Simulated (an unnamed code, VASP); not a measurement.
**Ta2SbN: VASP beside the unnamed code**

```xyz
4
Lattice="1.6618 0.9595 6.6299 -1.6618 0.9595 6.6299 0.0000 -1.9189 6.6299" Properties=species:S:1:pos:R:3 pbc="T T T"
Ta    0.0000    0.0000    5.5700
Ta    0.0000    0.0000   14.3197
Sb    0.0000    0.0000    9.9449
N     0.0000    0.0000    0.0000
```

Alike in both runs: functional PBE; k mesh 15 × 15 × 15; occupations fermi-dirac, width 0.15 eV; no spin polarisation.

The unnamed code relaxed the structure, and its values are those at the end. VASP's run is a single point on that final structure, the one shown.

|  | VASP | unnamed code |
| --- | --- | --- |
| version | VASP 6.6.1 | unnamed code |
| potentials or method | VASP PAW PBE potentials, release 64 (Ta_pv, Sb, N) | scalar-relativistic, plane waves, PAW |
| plane-wave cutoff (eV) | 520 | 420 |
| valence electrons in the cell | 32 | 46 |

|  | VASP | unnamed code | unnamed code less VASP |
| --- | --- | --- | --- |
| gap on the k mesh at the Fermi level (eV) | none | none | - |
| pressure (GPa) | 0.3 | 0.0 | -0.31 |
| rms of the force components (eV/Å) | 0.014 | 0.000 | -0.0136 |

A gap of «none» marks a metal or a gap that the smearing closes. VASP's potentials hold 32 valence electrons a cell and the unnamed code's 46, so a difference there can come from the potentials and not from the codes.

Spin-orbit coupling is off throughout.
